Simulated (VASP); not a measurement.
# CoPdO2 (R-3m) in VASP: a series of runs

Aim: see how the results for CoPdO2 move with the level of theory and the settings. Levels: PBE, LDA. Tasks: single point.

Program: VASP 6.6.1. These are calculated values, not measurements. Logs are shortened: lines on timing, memory, paths and dates and some standing lists are left out, and cuts for length are marked.

## (1) The cell of the first run

It takes space group R-3m (No. 166, trigonal). Conventional cell: a = 2.863 Å, b = 2.863 Å, c = 17.873 Å, α = 90.00°, β = 90.00°, γ = 120.00°. Pd (site symmetry -3m) has 2 O at 2.01 Å within 2.7 Å. Within 2.5 Å of Co (site symmetry -3m) lie 6 O at 1.92 Å. Within 2.6 Å of O (site symmetry 3m) lie 3 Co at 1.92 Å and 1 Pd at 2.01 Å and 3 O at 2.55 Å.

## (2) Single point, PBE, collinear spin, ferromagnetic start

The input, INCAR:

```
SYSTEM = CoPdO2
ALGO = Normal ; EDIFF = 1E-6
ENCUT = 700 ; GGA = PE
GGA_COMPAT = .False. ; ISIF = 2
ISMEAR = -1 ; ISPIN = 2
LASPH = .True. ; LCHARG = .False.
LMAXMIX = 4 ; LORBIT = 11
LREAL = .False. ; LWAVE = .False.
MAGMOM = 0 3 0 0 ; NBANDS = 36
NELM = 200 ; NUPDOWN = 3.0
PREC = Accurate ; SIGMA = 0.05
```

The input, KPOINTS:

```
k-points
0
Gamma
  9 9 9
  0 0 0
```

The input, POSCAR:

```
CoPdO2
1.0
    1.4316899074      0.8265865534      5.9577715763
   -1.4316899074      0.8265865534      5.9577715763
    0.0000000000     -1.6531731068      5.9577715763
Pd Co O
1 1 2
Direct
    0.0000000000      0.0000000000      0.0000000000
    0.5000000000      0.5000000000      0.5000000000
    0.1124760000      0.1124760000      0.1124760000
    0.8875240000      0.8875240000      0.8875240000
```

Potentials or basis: VASP PAW PBE potentials, release 64 (Pd_sv_GW, Co_sv, O).

The run is started by

```bash
$ cat potpaw_PBE.64/Pd_sv_GW/POTCAR potpaw_PBE.64/Co_sv/POTCAR potpaw_PBE.64/O/POTCAR > POTCAR
$ mpirun -np 1 vasp_std > vasp.out
```

OUTCAR:

```text
SYSTEM = CoPdO2
   EDIFF = 1E-6
   ENCUT = 700
   GGA = PE
   ISIF = 2
   ISMEAR = -1
   ISPIN = 2
   LASPH = .True.
   LORBIT = 11
   LREAL = .False.
   NELM = 200
   NUPDOWN = 3.0
   PREC = Accurate

 ion  position               nearest neighbor table
   1  0.000  0.000  0.000-   3 2.01   4 2.01
   2  0.500  0.500  0.500-   3 1.92   4 1.92   3 1.92   3 1.92   4 1.92   4 1.92
   3  0.112  0.112  0.112-   2 1.92   2 1.92   2 1.92   1 2.01
   4  0.888  0.888  0.888-   2 1.92   2 1.92   2 1.92   1 2.01

  LATTYP: Found a trigonal (rhomboedric) cell.
 ALAT       =     6.1828814865
 COS(alpha) =     0.8927626487

  Lattice vectors:

 A1 = (   1.4316899074,   0.8265865534,   5.9577715763)
 A2 = (  -1.4316899074,   0.8265865534,   5.9577715763)
 A3 = (   0.0000000000,  -1.6531731068,   5.9577715763)

Analysis of symmetry for initial positions (statically):
=====================================================================
 Subroutine PRICEL returns:
 Original cell was already a primitive cell.

 Routine SETGRP: Setting up the symmetry group for a
 trigonal (rhombohedral) supercell.

 Subroutine GETGRP returns: Found 12 space group operations
 (whereof 12 operations were pure point group operations)
 out of a pool of 12 trial point group operations.

The static configuration has the point symmetry D_3d.

Analysis of symmetry for dynamics (positions and initial velocities):
=====================================================================
 Subroutine PRICEL returns:
 Original cell was already a primitive cell.

 Routine SETGRP: Setting up the symmetry group for a
 trigonal (rhombohedral) supercell.

 Subroutine GETGRP returns: Found 12 space group operations
 (whereof 12 operations were pure point group operations)
 out of a pool of 12 trial point group operations.

The dynamic configuration has the point symmetry D_3d.

Analysis of structural, dynamic, and magnetic symmetry:
=====================================================================
 Subroutine PRICEL returns:
 Original cell was already a primitive cell.

 Routine SETGRP: Setting up the symmetry group for a
 trigonal (rhombohedral) supercell.

 Subroutine GETGRP returns: Found 12 space group operations
 (whereof 12 operations were pure point group operations)
 out of a pool of 12 trial point group operations.

The overall configuration has the point symmetry D_3d.

 Subroutine INISYM returns: Found 12 space group operations
 (whereof 12 operations are pure point group operations),
 and found     1 'primitive' translations

----------------------------------------------------------------------------------------

                                     Primitive cell

  volume of cell :      42.3031

  direct lattice vectors                    reciprocal lattice vectors
     1.431689907  0.826586553  5.957771576     0.349237637  0.201632444  0.055949331
    -1.431689907  0.826586553  5.957771576    -0.349237637  0.201632444  0.055949331
     0.000000000 -1.653173107  5.957771576     0.000000000 -0.403264887  0.055949331

  length of vectors
     6.182881487  6.182881487  6.182881487     0.407127618  0.407127618  0.407127618

  position of ions in fractional coordinates (direct lattice)
     0.000000000  0.000000000  0.000000000
     0.500000000  0.500000000  0.500000000
     0.112476000  0.112476000  0.112476000
     0.887524000  0.887524000  0.887524000

  ion indices of the primitive-cell ions
   primitive index   ion index
                 1           1
                 2           2
                 3           3
                 4           4

----------------------------------------------------------------------------------------

 KPOINTS: k-points

Automatic generation of k-mesh.
 Grid dimensions read from file:
 generate k-points for:    9    9    9

 Generating k-lattice:

  Cartesian coordinates                     Fractional coordinates (reciprocal lattice)
     0.038804182  0.022403605  0.006216592     0.111111111  0.000000000  0.000000000
    -0.038804182  0.022403605  0.006216592     0.000000000  0.111111111  0.000000000
     0.000000000 -0.044807210  0.006216592     0.000000000  0.000000000  0.111111111

  Length of vectors
     0.045236402  0.045236402  0.045236402

  Shift w.r.t. Gamma in fractional coordinates (k-lattice)
     0.000000000  0.000000000  0.000000000

 Subroutine IBZKPT returns following result:
 ===========================================

 Found     85 irreducible k-points:

 Following reciprocal coordinates:
            Coordinates               Weight
  0.000000  0.000000  0.000000      1.000000
  0.111111 -0.000000 -0.000000      6.000000
  0.222222 -0.000000 -0.000000      6.000000
  0.333333 -0.000000 -0.000000      6.000000
  0.444444 -0.000000 -0.000000      6.000000
  0.111111  0.111111 -0.000000      6.000000
[... 16 lines left out ...]
 -0.333333  0.333333  0.000000      6.000000
  0.444444  0.444444 -0.000000      6.000000
 [... further k-points ...]
   k-points           NKPTS =     85   k-points in BZ     NKDIM =     85   number of bands    NBANDS=     36
   number of dos      NEDOS =    301   number of ions     NIONS =      4
   total plane-waves  NPLWV = 157464
   dimension x,y,z NGX =    54 NGY =   54 NGZ =   54
   dimension x,y,z NGXF=   108 NGYF=  108 NGZF=  108
   ions per type =               1   1   2
   NGX,Y,Z   is equivalent  to a cutoff of  14.52, 14.52, 14.52 a.u.
   NGXF,Y,Z  is equivalent  to a cutoff of  29.04, 29.04, 29.04 a.u.
 SYSTEM =  CoPdO2
   PREC   = accura    normal or accurate (medium, high low for compatibility)
   ISTART =      0    job   : 0-new  1-cont  2-samecut
   ICHARG =      2    charge: 1-file 2-atom 10-const
   ISPIN  =      2    spin polarized calculation?
   LNONCOLLINEAR =      F non collinear calculations
   LSORBIT =      F    spin-orbit coupling
   LASPH  =      T    aspherical Exc in radial PAW
   ENCUT  =  700.0 eV  51.45 Ry    7.17 a.u.  13.34 13.34 13.34*2*pi/ulx,y,z
   NELM   =    200;   NELMIN=  2; NELMDL= -5     # of ELM steps
   EDIFF  = 0.1E-05   stopping-criterion for ELM
   LREAL  =      F    real-space projection
   EDIFFG = 0.1E-04   stopping-criterion for IOM
   NSW    =      0    number of steps for IOM
   IBRION =     -1    ionic relax: 0-MD 1-quasi-New 2-CG
   NFREE  =      0    steps in history (QN), initial steepest desc. (CG)
   ISIF   =      2    stress and relaxation
   ISYM   =      2    0-nonsym 1-usesym 2-fastsym
   POTIM  = 0.5000    time-step for ionic-motion
   TEBEG  =    0.0;   TEEND  =   0.0 temperature during run
   PSTRESS=    0.0 pullay stress
   NELECT =      47.0000    total number of electrons
   NUPDOWN=       3.0000    fix difference up-down
   EMIN   =  10.00;   EMAX   =-10.00  energy-range for DOS
   EFERMI =   0.00;   METHOD = LEGACY
   ISMEAR =    -1;   SIGMA  =   0.05  broadening in eV -4-tet -1-fermi 0-gaus
   EFERMI_NEDOS =   21; number of points for ismear=-14 and -15
   IALGO  =     38    algorithm
   IMIX   =      4    mixing-type and parameters
     AMIX     =   0.40;   BMIX     =  1.00
     AMIX_MAG =   1.60;   BMIX_MAG =  1.00
  volume/ion in A,a.u.               =      10.58        71.37
  Fermi-wavevector in a.u.,A,eV,Ry     =   1.695574  3.204170 39.116340  2.874970
  Thomas-Fermi vector in A             =   2.776593
   LORBIT       =     11    0 simple, 1 ext, 2 COOP (PROOUT), +10 PAW based schemes
   GGA     = PE    functional components
   LHFCALC =     F    Hartree Fock is set to
   AEXX    =    0.0000 exact exchange contribution
   IVDW    =     0    specifies the selected vdW correction
   LEPSILON=     F    determine dielectric tensor
   LRPA    =     F    only Hartree local field effects (RPA)
 spin polarized calculation
  energy-cutoff  :      700.00
  volume of cell :       42.30
 maximum number of plane-waves:      1796
 NGX is ok and might be reduce to    54

 number of electron      46.9999988 magnetization       2.9999998

 Free energy of the ion-electron system (eV)
  ---------------------------------------------------
  ext. energy  EPLUGINS =         0.00000000
  ---------------------------------------------------
  free energy    TOTEN  =       -23.13414726 eV

  energy without entropy =      -23.08356506  energy(sigma->0) =      -23.10885616

 E-fermi :   7.1930     XC(G=0): -12.5568

 val. band max:        8.0343597674   @ k =  -0.4444   0.4444   0.3333
 cond. band min:       7.1942629043   @ k =   0.4444   0.4444   0.1111
 fundamental gap:     -0.8400968631
 Fermi energy:         8.0436904009

 spin component 1

 k-point     1 :       0.0000    0.0000    0.0000
  band No.  band energies     occupation
      1     -89.8576      1.00000
      2     -76.9246      1.00000
      3     -53.0989      1.00000
      4     -53.0989      1.00000
      5     -53.0507      1.00000
      6     -42.9664      1.00000
[... 27 lines left out ...]
     34      26.2763      0.00000
     35      28.5904      0.00000

 k-point     2 :       0.1111   -0.0000   -0.0000
  band No.  band energies     occupation
      1     -89.8569      1.00000
      2     -76.9222      1.00000
      3     -53.1057      1.00000
      4     -53.1005      1.00000
      5     -53.0498      1.00000
      6     -42.9636      1.00000
[... 27 lines left out ...]
     34      25.8019      0.00000
     35      27.8106      0.00000
[... 796 lines left out ...]
     34      22.8882      0.00000
     35      24.7452      0.00000

 k-point    24 :       0.4444    0.4444   -0.0000
  band No.  band energies     occupation
      1     -89.8523      1.00000
      2     -76.9048      1.00000
      3     -53.1563      1.00000
      4     -53.1127      1.00000
      5     -53.0424      1.00000
      6     -42.9430      1.00000
[... 27 lines left out ...]
     34      22.7890      0.00000
     35      24.4436      0.00000

 [... further k-points ...]

 spin component 2

 k-point     1 :       0.0000    0.0000    0.0000
  band No.  band energies     occupation
      1     -87.1268      1.00000
      2     -76.7025      1.00000
      3     -50.4517      1.00000
      4     -50.4517      1.00000
      5     -50.3732      1.00000
      6     -42.7129      1.00000
[... 27 lines left out ...]
     34      26.6863      0.00000
     35      28.9366      0.00000

 k-point     2 :       0.1111   -0.0000   -0.0000
  band No.  band energies     occupation
      1     -87.1261      1.00000
      2     -76.7001      1.00000
      3     -50.4596      1.00000
      4     -50.4536      1.00000
      5     -50.3721      1.00000
      6     -42.7100      1.00000
[... 27 lines left out ...]
     34      26.1622      0.00000
     35      28.0869      0.00000
[... 796 lines left out ...]
     34      23.2398      0.00000
     35      25.0279      0.00000

 k-point    24 :       0.4444    0.4444   -0.0000
  band No.  band energies     occupation
      1     -87.1208      1.00000
      2     -76.6826      1.00000
      3     -50.5181      1.00000
      4     -50.4675      1.00000
      5     -50.3632      1.00000
      6     -42.6892      1.00000
[... 27 lines left out ...]
     34      23.2084      0.00000
     35      24.7099      0.00000

 [... further k-points ...]

 [bands above 35 left out]

------------------------ aborting loop because EDIFF is reached ----------------------------------------

  FORCE on cell =-STRESS in cart. coord.  units (eV):
  Direction    XX          YY          ZZ          XY          YZ          ZX
  --------------------------------------------------------------------------------------
  -------------------------------------------------------------------------------------
  Total        3.5935087      3.5935087      3.8428436      0.0000000      0.0000000      0.0000000
  in kB      136.0996113    136.0996113    145.5428580      0.0000000      0.0000000      0.0000000
  external PRESSURE =     139.2473602 kB  Pullay stress =       0.0000000 kB

 VOLUME and BASIS-vectors are now :
 -----------------------------------------------------------------------------
  energy-cutoff  :      700.00
  volume of cell :       42.30
      direct lattice vectors                 reciprocal lattice vectors
     1.431689907  0.826586553  5.957771576     0.349237637  0.201632444  0.055949331
    -1.431689907  0.826586553  5.957771576    -0.349237637  0.201632444  0.055949331
     0.000000000 -1.653173107  5.957771576     0.000000000 -0.403264887  0.055949331

 POSITION                                       TOTAL-FORCE (eV/Angst)
 -----------------------------------------------------------------------------------
      0.00000      0.00000      0.00000         0.000000     -0.000000      0.000000
      0.00000      0.00000      8.93666         0.000000     -0.000000      0.000000
      0.00000      0.00000      2.01032         0.000000     -0.000000     -1.541529
      0.00000      0.00000     15.86300         0.000000      0.000000      1.541529
 -----------------------------------------------------------------------------------
    total drift:                                0.000000      0.000000     -0.000000

  FREE ENERGIE OF THE ION-ELECTRON SYSTEM (eV)
  ---------------------------------------------------
  free  energy   TOTEN  =       -23.1341472605 eV

  energy  without entropy=      -23.0835650551  energy(sigma->0) =      -23.10885616

 total charge

# of ion       s       p       d       f       tot
--------------------------------------------------
    1        2.147   6.077   7.385   0.019  15.628
    2        2.206   6.143   6.574   0.000  14.923
    3        1.569   3.452   0.000   0.000   5.021
    4        1.569   3.452   0.000   0.000   5.021
--------------------------------------------------
tot          7.491  19.123  13.959   0.019  40.593

 magnetization (x)

# of ion       s       p       d       f       tot
--------------------------------------------------
    1        0.006   0.007   0.255   0.001   0.269
    2        0.008   0.014   2.192   0.000   2.213
    3        0.023   0.170   0.000   0.000   0.192
    4        0.023   0.170   0.000   0.000   0.192
--------------------------------------------------
tot          0.059   0.360   2.446   0.001   2.866
```

Wall time 36 min (1 thread of Intel Xeon Platinum 8488C (Sapphire Rapids), shared host); peak memory 0.73 GiB.

Results:

- Free energy: -23.1341 eV
- Pressure: 13.9 GPa
- Largest force: 1.542 eV/Å
- Net moment: 3.00 μB per cell
- Site moments: Pd +0.27; Co +2.21; O +0.19 μB
- Valence electrons inside the program's atomic spheres: Pd 15.63; Co 14.92; O 5.02

Forces on the atoms (eV/Å):
```
Pd   0.000  0.000  0.000
Co   0.000  0.000  0.000
O    0.000  0.000 -1.542
O    0.000  0.000  1.542
```

Stress tensor (GPa, compression positive):
```
13.61  0.00  0.00
 0.00 13.61  0.00
 0.00  0.00 14.55
```

Caveat: the cell stands under pressure; the total moment is fixed, so each spin has its own Fermi level and the state may be an excited one; a cell with one magnetic atom can't hold antiferromagnetic order, which such compounds often take; forces of over 1 eV/Å act on the atoms, so gaps and moduli don't describe the material at rest.

## (3) Single point, LDA, collinear spin, ferromagnetic start (10.36 Å³/atom)

This run uses another cell than the first one, of 10.36 Å³/atom.

The input, INCAR:

```
SYSTEM = CoPdO2
  PREC = Accurate
  ENCUT = 520
  EDIFF = 1E-7
  ISMEAR = -1
  SIGMA = 0.05
  LREAL = .False.
  LASPH = .True.
  NELM = 150
  ALGO = Normal
  ISIF = 2
  LWAVE = .False.
  LCHARG = .True.
  ISPIN = 2
  MAGMOM = 0 2 0 0
  LORBIT = 11
  LMAXMIX = 4
  LELF = .True.
  LVHAR = .True.
  NBANDS = 28
```

The input, KPOINTS:

```
regular mesh
0
Gamma
  11 11 11
  0 0 0
```

The input, POSCAR:

```
CoPdO2
1.0
    1.4220809608      0.8210388255      5.9177853274
   -1.4220809608      0.8210388255      5.9177853274
    0.0000000000     -1.6420776510      5.9177853274
Pd Co O
1 1 2
Direct
    0.0000000000      0.0000000000      0.0000000000
    0.5000000000      0.5000000000      0.5000000000
    0.1124760000      0.1124760000      0.1124760000
    0.8875240000      0.8875240000      0.8875240000
```

Potentials or basis: VASP PAW LDA potentials, release 64 (Pd, Co, O).

The run is started by

```bash
$ cat potpaw_LDA.64/Pd/POTCAR potpaw_LDA.64/Co/POTCAR potpaw_LDA.64/O/POTCAR > POTCAR
$ mpirun -np 1 vasp_std > vasp.out
```

It took 14 min on 1 thread of Intel Xeon 6975P-C (Granite Rapids), shared host; peak memory 0.48 GiB.

It converged, with:

```
Free energy                                           : -29.7980 eV
Pressure                                              : -13.5 GPa
Largest force                                         : 0.224 eV/Å
Net moment                                            : 0.00 μB per cell
Valence electrons inside the program's atomic spheres : Pd 9.39; Co 8.45; O 4.96
```

Forces in eV/Å, atoms in the order of the input:
```
Pd   0.000  0.000  0.000
Co   0.000  0.000  0.000
O    0.000  0.000  0.224
O    0.000  0.000 -0.224
```

Stress tensor (GPa, compression positive):
```
-12.69   0.00   0.00
  0.00 -12.69   0.00
  0.00   0.00 -15.11
```

Levels at points of the mesh, in eV from the Fermi level:
Spin up:
```csv
k point,band 12,band 13,band 14,band 15,band 16,band 17,band 18,band 19,band 20,band 21
"(0.00, 0.00, 0.00)",-1.54,-1.54,-1.34,-1.34,-0.81,2.12,2.12,3.06,6.41,9.38
```
Spin down:
| k point | band 12 | band 13 | band 14 | band 15 | band 16 | band 17 | band 18 | band 19 | band 20 | band 21 |
| --- | --- | --- | --- | --- | --- | --- | --- | --- | --- | --- |
| (0.00, 0.00, 0.00) | -1.54 | -1.54 | -1.34 | -1.34 | -0.81 | 2.12 | 2.12 | 3.06 | 6.41 | 9.38 |

Caveat: the cell stands under tension; the moments typed at the start vanished in this run; semilocal functionals often make such compounds metallic where correlation or magnetic order opens a gap, which also shifts bond lengths. With open d or f shells a metallic result of LDA can be an artefact of self-interaction; +U or a hybrid may open a gap.

(Continued in part 2 of 2.)
